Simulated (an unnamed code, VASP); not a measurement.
# B3O in VASP and in the unnamed code

```xyz
8
Lattice="5.1218 0.0000 0.0000 -2.5609 4.4356 0.0000 0.0000 0.0000 4.0020" Properties=species:S:1:pos:R:3 pbc="T T T"
B     0.0000    0.0000    1.0005
B     0.0000    0.0000    3.0015
B     0.0000    2.9571    2.2693
B     2.5609    1.4785    0.2683
B     0.0000    2.9571    3.7337
B     2.5609    1.4785    1.7327
O     0.0000    2.9571    1.0005
O     2.5609    1.4785    3.0015
```

Alike in both runs: functional PBE; k mesh 6 × 6 × 4; occupations gaussian, width 0.1 eV; no spin polarisation.

The unnamed code relaxed the structure, and its values are those at the end. VASP's run is a single point on that final structure, the one shown.

|  | VASP | unnamed code |
| --- | --- | --- |
| version | VASP 6.6.1 | unnamed code |
| potentials or method | VASP PAW PBE potentials, release 64 (B, O) | scalar-relativistic, plane waves, PAW |
| plane-wave cutoff (eV) | 600 | 420 |
| valence electrons in the cell | 30 | 30 |

```csv
,VASP,unnamed code,unnamed code less VASP
gap on the k mesh at the Fermi level (eV),none,none,-
pressure (GPa),-0.2,0.2,+0.39
rms of the force components (eV/Å),0.009,0.007,-0.0023
```

A gap of «none» marks a metal or a gap that the smearing closes.

The k mesh is coarse, so the values compare programs but aren't converged.

Run times:

- unnamed code: 54 s of wall time on 1 thread of an Arm Neoverse V1, started by `dft run input.yaml --threads 1 --pin off --max-ram 2560MiB --backend cpu --events-out ev --progress --plain --runs-dir out`.

Each time is that of a single run on a host shared with other jobs, which can slow it. The unnamed code's time covers its whole relaxation, of 24 steps. The unnamed code was a development build.
